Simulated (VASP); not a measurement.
A run of VASP 6.6.1:

INCAR

```
PREC = Accurate
ENCUT = 600
EDIFF = 1E-6
ISMEAR = 0
SIGMA = 0.15
LREAL = False
LASPH = True
NELM = 120
ALGO = Normal
ISIF = 2
LWAVE = False
LCHARG = False
GGA = PE
NBANDS = 31
GGA_COMPAT = False
```

The input KPOINTS:

```
Automatic mesh
0
Gamma
  3 3 4
```

POSCAR

```
MgCd2O3
1.0
    2.9087785058     -5.0380127921      0.0015085505
    2.9087785058      5.0380127921      0.0015085505
   -0.0202907911      0.0000000000      3.0970769466
Mg Cd O
1 2 3
Direct
    0.0000000000      0.0000000000      0.0000000000
    0.6668326715      0.3331673285      0.0000000000
    0.3331673285      0.6668326715      0.0000000000
    0.0000000000      0.5000000000      0.5000000000
    0.5000000000      0.0000000000      0.5000000000
    0.5000000000      0.5000000000      0.5000000000
```

Potentials or basis: VASP PAW PBE potentials, release 64 (Mg, Cd, O).

Run with:

```bash
$ cat potpaw_PBE.64/Mg/POTCAR potpaw_PBE.64/Cd/POTCAR potpaw_PBE.64/O/POTCAR > POTCAR
$ mpirun -np 1 vasp_std > vasp.out
```

Hardware: 1 thread of Intel(R) Xeon(R) Processor (Emerald Rapids), on a shared host.

Problem. Estimate the wall time of this run.

Solution. Run time: 84 s on 1 thread of Intel(R) Xeon(R) Processor (Emerald Rapids), on a shared host, peak memory 0.26 GiB. Counts: scf iterations 16, k points 14.
